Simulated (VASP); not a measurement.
# Zn6HS6 (a cell with a defect) in VASP: relaxation of the atoms with PBE

Aim: the relaxation of the atoms of Zn6HS6 (a cell with a defect) with PBE.

Program: VASP 6.6.1. These are calculated values, not measurements. Logs are shortened: lines on timing, memory, paths and dates and some standing lists are left out, and cuts for length are marked.

## Step 1: The cell of the first run

The cell holds a defect, 13 atoms: a = 6.305 Å, b = 6.658 Å, c = 6.658 Å, α = 120.00°, β = 90.00°, γ = 90.00°.

## Step 2: Relaxation of the atoms, PBE (with an interstitial atom)

Contents of INCAR:

```
SYSTEM = Zn6HS6
PREC = Accurate
ENCUT = 520
EDIFF = 1E-7
ISMEAR = 0
SIGMA = 0.02
LREAL = .False.
LASPH = .True.
NELM = 60
ALGO = Normal
ISIF = 2
LWAVE = .False.
LCHARG = .False.
GGA = PE
IBRION = 2
NSW = 80
EDIFFG = -0.02
NELECT = 110.0
KPAR = 2
NCORE = 2
```

Contents of KPOINTS:

```
regular mesh
0
Gamma
  2 2 2
  0 0 0
```

Contents of POSCAR:

```
Zn6HS6
1.0
    0.0000000000      0.0000000000      6.3046430411
   -5.7661004008     -3.3290596185      0.0000000000
    5.7661004007     -3.3290596186      0.0000000000
Zn S H
6 6 1
Direct
    0.0002666736      0.3333333333      1.0000000000
    0.0002666736      1.0000000000      0.3333333333
    0.0002666736      0.6666666667      0.6666666667
    0.5002666736      0.3333333333      0.3333333333
    0.5002666736      1.0000000000      0.6666666667
    0.5002666736      0.6666666667      0.0000000000
    0.3747333264      0.3333333333      1.0000000000
    0.3747333264      1.0000000000      0.3333333333
    0.3747333264      0.6666666667      0.6666666667
    0.8747333264      0.3333333333      0.3333333333
    0.8747333264      1.0000000000      0.6666666667
    0.8747333264      0.6666666667      0.0000000000
    0.4442630353     -0.0062555118     -0.0017240846
```

Potentials or basis: VASP PAW PBE potentials, release 64 (Zn, S, H).

The run is started by

```bash
$ cat potpaw_PBE.64/Zn/POTCAR potpaw_PBE.64/S/POTCAR potpaw_PBE.64/H/POTCAR > POTCAR
$ mpirun -np 4 vasp_std > vasp.out
```

OUTCAR:

```text
SYSTEM = Zn6HS6
   PREC = Accurate
   ENCUT = 520
   EDIFF = 1E-7
   ISMEAR = 0
   LREAL = .False.
   LASPH = .True.
   NELM = 60
   ISIF = 2
   GGA = PE
   IBRION = 2
   NSW = 80
   EDIFFG = -0.02
   NELECT = 110.0

 ion  position               nearest neighbor table
   1  0.000  0.333  0.000-  10 2.36  11 2.36  12 2.36   7 2.36
   2  0.000  0.000  0.333-  12 2.36  10 2.36  11 2.36   8 2.36
   3  0.000  0.667  0.667-  12 2.36  11 2.36  10 2.36   9 2.36
   4  0.500  0.333  0.333-   7 2.36   8 2.36   9 2.36  10 2.36
   5  0.500  0.000  0.667-   7 2.36   9 2.36   8 2.36  11 2.36
   6  0.500  0.667  0.000-   9 2.36   8 2.36   7 2.36  12 2.36
   7  0.375  0.333  0.000-   4 2.36   5 2.36   6 2.36   1 2.36
   8  0.375  0.000  0.333-   6 2.36   4 2.36   5 2.36   2 2.36
   9  0.375  0.667  0.667-   6 2.36   5 2.36   4 2.36   3 2.36
  10  0.875  0.333  0.333-   1 2.36   2 2.36   3 2.36   4 2.36
  11  0.875  0.000  0.667-   1 2.36   3 2.36   2 2.36   5 2.36
  12  0.875  0.667  0.000-   3 2.36   2 2.36   1 2.36   6 2.36
  13  0.444  0.994  0.998-

  LATTYP: Found a hexagonal cell.
 ALAT       =     6.6581192371
 C/A-ratio  =     0.9469105038

  Lattice vectors:

 A1 = (  -5.7661004008,  -3.3290596185,   0.0000000000)
 A2 = (   5.7661004007,  -3.3290596186,   0.0000000000)
 A3 = (   0.0000000000,   0.0000000000,   6.3046430411)

Analysis of symmetry for initial positions (statically):
=====================================================================
 Subroutine PRICEL returns:
 Original cell was already a primitive cell.

 Routine SETGRP: Setting up the symmetry group for a
 hexagonal supercell.

 Subroutine GETGRP returns: Found  1 space group operations
 (whereof  1 operations were pure point group operations)
 out of a pool of 24 trial point group operations.

The static configuration has the point symmetry C_1 .

Analysis of symmetry for dynamics (positions and initial velocities):
=====================================================================
 Subroutine PRICEL returns:
 Original cell was already a primitive cell.

 Routine SETGRP: Setting up the symmetry group for a
 hexagonal supercell.

 Subroutine GETGRP returns: Found  1 space group operations
 (whereof  1 operations were pure point group operations)
 out of a pool of 24 trial point group operations.

The dynamic configuration has the point symmetry C_1 .

 Subroutine INISYM returns: Found  1 space group operations
 (whereof  1 operations are pure point group operations),
 and found     1 'primitive' translations

----------------------------------------------------------------------------------------
[... 104 lines left out ...]
   ISIF   =      2    stress and relaxation
   ISYM   =      2    0-nonsym 1-usesym 2-fastsym
   POTIM  = 0.5000    time-step for ionic-motion
   TEBEG  =    0.0;   TEEND  =   0.0 temperature during run
   PSTRESS=    0.0 pullay stress
   NELECT =     110.0000    total number of electrons
   NUPDOWN=      -1.0000    fix difference up-down
   EMIN   =  10.00;   EMAX   =-10.00  energy-range for DOS
   EFERMI =   0.00;   METHOD = LEGACY
   ISMEAR =     0;   SIGMA  =   0.02  broadening in eV -4-tet -1-fermi 0-gaus
   EFERMI_NEDOS =   21; number of points for ismear=-14 and -15
   IALGO  =     38    algorithm
   IMIX   =      4    mixing-type and parameters
     AMIX     =   0.40;   BMIX     =  1.00
     AMIX_MAG =   1.60;   BMIX_MAG =  1.00
  volume/ion in A,a.u.               =      18.62       125.65
  Fermi-wavevector in a.u.,A,eV,Ry     =   1.258658  2.378518 21.554611  1.584219
  Thomas-Fermi vector in A             =   2.392256
   LORBIT       =      0    0 simple, 1 ext, 2 COOP (PROOUT), +10 PAW based schemes
   GGA     = PE    functional components
   LHFCALC =     F    Hartree Fock is set to
   AEXX    =    0.0000 exact exchange contribution
   IVDW    =     0    specifies the selected vdW correction
   LEPSILON=     F    determine dielectric tensor
   LRPA    =     F    only Hartree local field effects (RPA)
 conjugate gradient relaxation of ions
 non-spin polarized calculation
 Gauss-broadening in eV      SIGMA  =   0.02
  energy-cutoff  :      520.00
  volume of cell :      242.04
 maximum number of plane-waves:      6588
 NGX is ok and might be reduce to    48

--------------------------------------- Ionic step        1  -------------------------------------------

 number of electron     110.0000010 magnetization

 Free energy of the ion-electron system (eV)
  ---------------------------------------------------
  ext. energy  EPLUGINS =         0.00000000
  ---------------------------------------------------
  free energy    TOTEN  =       -37.84260373 eV

  energy without entropy =      -37.84260373  energy(sigma->0) =      -37.84260373

------------------------ aborting loop because EDIFF is reached ----------------------------------------

  FORCE on cell =-STRESS in cart. coord.  units (eV):
  Direction    XX          YY          ZZ          XY          YZ          ZX
  --------------------------------------------------------------------------------------
  -------------------------------------------------------------------------------------
  Total       13.1081157     13.4695631      8.2253358     -0.1827659     -0.0464314     -0.0440254
  in kB       86.7673986     89.1599510     54.4464978     -1.2097938     -0.3073461     -0.2914203
  external PRESSURE =      76.7912825 kB  Pullay stress =       0.0000000 kB
[... 122 lines left out ...]
  FREE ENERGIE OF THE ION-ELECTRON SYSTEM (eV)
  ---------------------------------------------------
  free  energy   TOTEN  =       -38.4525328183 eV

  energy  without entropy=      -38.4525328183  energy(sigma->0) =      -38.45253282

[... ionic steps 4 to 21 ...]

--------------------------------------- Ionic step       22  -------------------------------------------

 number of electron     110.0000011 magnetization

------------------------ aborting loop because EDIFF is reached ----------------------------------------
[... 89 lines left out ...]
--------------------------------------- Ionic step       24  -------------------------------------------

 number of electron     110.0000012 magnetization

 Free energy of the ion-electron system (eV)
  ---------------------------------------------------
  ext. energy  EPLUGINS =         0.00000000
  ---------------------------------------------------
  free energy    TOTEN  =       -39.42414530 eV

  energy without entropy =      -39.42414530  energy(sigma->0) =      -39.42414530

 E-fermi :   3.2653     XC(G=0):  -9.7032

 val. band max:        3.1641206385   @ k =   0.5000   0.0000   0.0000
 cond. band min:       4.5064719890   @ k =   0.0000   0.0000   0.0000
 fundamental gap:      1.3423513504
 Fermi energy:         3.2653148552

 k-point     1 :       0.0000    0.0000    0.0000
  band No.  band energies     occupation
      1     -11.0624      2.00000
      2     -10.0598      2.00000
      3     -10.0519      2.00000
      4     -10.0519      2.00000
      5      -9.6462      2.00000
      6      -9.6452      2.00000
[... 581 lines left out ...]
  FREE ENERGIE OF THE ION-ELECTRON SYSTEM (eV)
  ---------------------------------------------------
  free  energy   TOTEN  =       -39.4241452998 eV

  energy  without entropy=      -39.4241452998  energy(sigma->0) =      -39.42414530

 reached required accuracy - stopping structural energy minimisation
```

Run time: 18 min. Hardware: 4 MPI ranks of Oxide Virtual Turin-like, shared host; peak memory 0.25 GiB.

What came out:

| Quantity | Value |
| --- | --- |
| Free energy | -39.4241 eV |
| Energy gained by relaxing | 121.7 meV/atom |
| Ionic steps | 24 |
| Largest force after relaxing | 0.014 eV/Å |

Forces in eV/Å, atoms in the order of the input:
```
Zn   0.003  0.002  0.010
Zn  -0.003  0.001  0.011
Zn   0.000 -0.003  0.011
Zn   0.001  0.006  0.002
Zn   0.006 -0.003  0.002
Zn  -0.006 -0.004  0.003
S   -0.001 -0.001  0.000
S    0.002 -0.001 -0.001
S    0.000  0.003 -0.002
S   -0.001  0.006 -0.010
S    0.005 -0.004 -0.012
S   -0.004 -0.003 -0.013
H   -0.001  0.000 -0.001
```

Step by step:
| step | energy change (eV) | largest force (eV/Å) | pressure (GPa) |
| --- | --- | --- | --- |
| 1 | 0.0000 | 1.3508 | 7.68 |
| 2 | -0.2843 | 0.9514 | 7.55 |
| 3 | -0.6099 | 1.7214 | 7.63 |
| 4 | -0.7899 | 1.5714 | 7.44 |
| 5 | -1.1688 | 1.0809 | 6.93 |
| 6 | -0.8681 | 1.3659 | 6.30 |
| 7 | -1.2471 | 0.8357 | 6.69 |
| 8 | -1.3769 | 0.4077 | 6.57 |
| 9 | -1.4272 | 0.4490 | 6.64 |
| 10 | -1.4442 | 0.4377 | 6.61 |
| 11 | -1.4776 | 0.3942 | 6.53 |
| 12 | -1.4550 | 0.5233 | 6.47 |
| 13 | -1.4840 | 0.3608 | 6.49 |
| 14 | -1.5023 | 0.3264 | 6.51 |
| 15 | -1.5403 | 0.1998 | 6.52 |
| 16 | -1.5230 | 0.4298 | 6.54 |
| 17 | -1.5500 | 0.2575 | 6.53 |
| 18 | -1.5685 | 0.0920 | 6.47 |
| 19 | -1.5686 | 0.0931 | 6.47 |
| 20 | -1.5747 | 0.0856 | 6.47 |
| 21 | -1.5790 | 0.1002 | 6.47 |
| 22 | -1.5812 | 0.0434 | 6.46 |
| 23 | -1.5813 | 0.0260 | 6.47 |
| 24 | -1.5815 | 0.0142 | 6.46 |

Final structure:
```xyz
13
Lattice="0.0000 0.0000 6.3046 -5.7661 -3.3291 0.0000 5.7661 -3.3291 0.0000" Properties=species:S:1:pos:R:3 pbc="T T T"
Zn    3.8398   -4.4403    6.2597
Zn   -3.8359   -4.4403    6.2604
Zn    0.0020   -4.4296    6.2605
Zn    0.0018   -1.8328    3.1020
Zn   -1.5875   -5.7387    3.1018
Zn    1.5925   -5.7379    3.1012
S     3.6334   -4.5595    2.2581
S    -3.6296   -4.5595    2.2588
S     0.0019   -4.1914    2.2591
S     0.0021   -2.2174    5.4526
S    -1.9200   -5.5463    5.4526
S     1.9237   -5.5465    5.4526
H     0.0020   -6.6562    3.5947
```

Caveat: the k points lie up to 0.54 Å⁻¹ apart; the cell carries a net charge on a neutralising background, which shifts energy and pressure; the cell differs from its parent crystal (with an interstitial atom); the cell is charged against a uniform background, so pressure and absolute levels hang on convention.
